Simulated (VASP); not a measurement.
Write the native input for VASP 6.6.1 that does the following.

| Item | Value |
| --- | --- |
| Task | single point |
| Functional | PBEsol |
| Potentials or basis | VASP PAW PBE potentials, release 64 (W_sv, Sn_d) |
| Cutoff | 520 eV |
| k mesh | 8 × 8 × 8 |
| Occupations | gaussian, width 0.05 eV |
| Spin | no spin polarisation |
| Dipole correction | no |
| Further INCAR settings | ALGO = Fast; EDIFF = 1e-06; NBANDS = 36 |

The structure of SnW3 lies in POSCAR:

```
SnW3
1.0
    4.0513533152      0.0000000000      0.0000000000
    0.0000000000      4.0513533152      0.0000000000
    0.0000000000      0.0000000000      4.0513533152
W Sn
3 1
Direct
    0.0000000000      0.5000000000      0.5000000000
    0.5000000000      0.5197464881      0.0000000000
    0.5000000000      0.0000000000      0.5000000000
    0.0000000000      0.0000000000      0.0000000000
```

This cell differs from its parent crystal: atom 2 (W) moved 0.08 Å along y.

These files were run (other wordings do the same):

INCAR

```
ALGO     = Fast           # electronic algorithm
EDIFF    = 1E-6           # SCF threshold, eV
ENCUT    = 520            # plane-wave cutoff, eV
GGA      = PS             # functional
ISIF     = 2              # what is computed and relaxed
ISMEAR   = 0              # smearing method
LASPH    = True           # aspherical terms in the spheres
LCHARG   = False          # write CHGCAR
LREAL    = False          # projectors in reciprocal space
LWAVE    = False          # write WAVECAR
NBANDS   = 36             # bands
NELM     = 80             # most SCF steps
PREC     = Accurate       # precision mode
SIGMA    = 0.05           # smearing width, eV
```

KPOINTS

```
k-points
0
Gamma
  8 8 8
```

Potentials or basis: VASP PAW PBE potentials, release 64 (W_sv, Sn_d).

Command:

```bash
$ cat potpaw_PBE.64/W_sv/POTCAR potpaw_PBE.64/Sn_d/POTCAR > POTCAR
$ mpirun -np 1 vasp_std > vasp.out
```

It gave:

```yaml
Pressure: 0.7 GPa
Largest_force: 0.654 eV/Å
Band_gap_on_the_k_mesh: zero (bands 28 and 29 overlap by 1.41 eV)
```

Caveat: the cell differs from its parent crystal (atom 2 (W) moved 0.08 Å along y); the PAW data sets were made with another functional, which shifts forces and pressure a little; spin-orbit coupling is left out, which moves the levels of the heavy elements.

Run time: 9.6 min on 1 thread of Intel(R) Xeon(R) Platinum 8175M CPU @ 2.50GHz (Skylake/Cascade Lake), on a shared host, peak memory 0.35 GiB.
